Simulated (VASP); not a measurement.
# SmNbS3: single point with PBE

SmNbS3:

```
Sm Nb S
1.0
     4.68818    0.00000    0.00000
     0.00000    4.68818    0.00000
     0.00000    0.00000    4.68818
Sm Nb S
1 1 3
Direct
  0.00000 0.00000 0.00000
  0.50000 0.50000 0.50000
  0.00000 0.50000 0.50000
  0.50000 0.00000 0.50000
  0.50000 0.50000 0.00000
```

The cell was built from a structure type or drawn by symmetry, and may not be a known phase.

```json
{"Program": "VASP 6.6.1", "Task": "single point", "Functional": "PBE", "Potentials or basis": "VASP PAW PBE potentials, release 64 (Sm_3, Nb_sv, S), 4f in core", "Cutoff": "500 eV", "k mesh": "4 × 4 × 4", "Occupations": "gaussian, width 0.1 eV", "Spin": "no spin polarisation", "Dipole correction": "no", "Mended": "yes", "Further INCAR settings": "ALGO = Normal; EDIFF = 1e-06; NBANDS = 29"}
```

```yaml
Pressure: 5.8 GPa
Band_gap_on_the_k_mesh: zero (bands 21 and 22 overlap by 2.65 eV)
```

Levels at points of the mesh, in eV from the Fermi level:
```csv
k point,band 17,band 18,band 19,band 20,band 21,band 22,band 23,band 24,band 25,band 26
"(0.00, 0.00, 0.00)",-2.92,-1.88,-1.88,-1.88,-1.69,-1.69,-1.69,-0.44,-0.44,0.75
"(0.50, 0.00, 0.00)",-4.62,-4.17,-2.20,-2.20,-1.55,0.73,1.17,1.29,1.42,1.42
"(0.50, 0.50, 0.00)",-3.78,-3.78,-3.51,-1.60,0.62,1.10,1.10,1.28,2.13,2.49
"(0.50, 0.50, 0.50)",-5.94,-1.29,-1.29,-1.29,0.70,1.04,1.04,1.04,1.72,1.72
```

Wall time 26 s on 1 thread of Intel(R) Xeon(R) Platinum 8488C (Sapphire Rapids) (shared host), peak memory 0.21 GiB.

Caveat: the cell stands under pressure; spin-orbit coupling is left out, which moves the levels of the heavy elements; the 4f electrons are frozen in the core, so they carry no moment and show no levels; the run has no spin polarisation. With open d or f shells a metallic result of PBE can be an artefact of self-interaction; +U or a hybrid may open a gap.
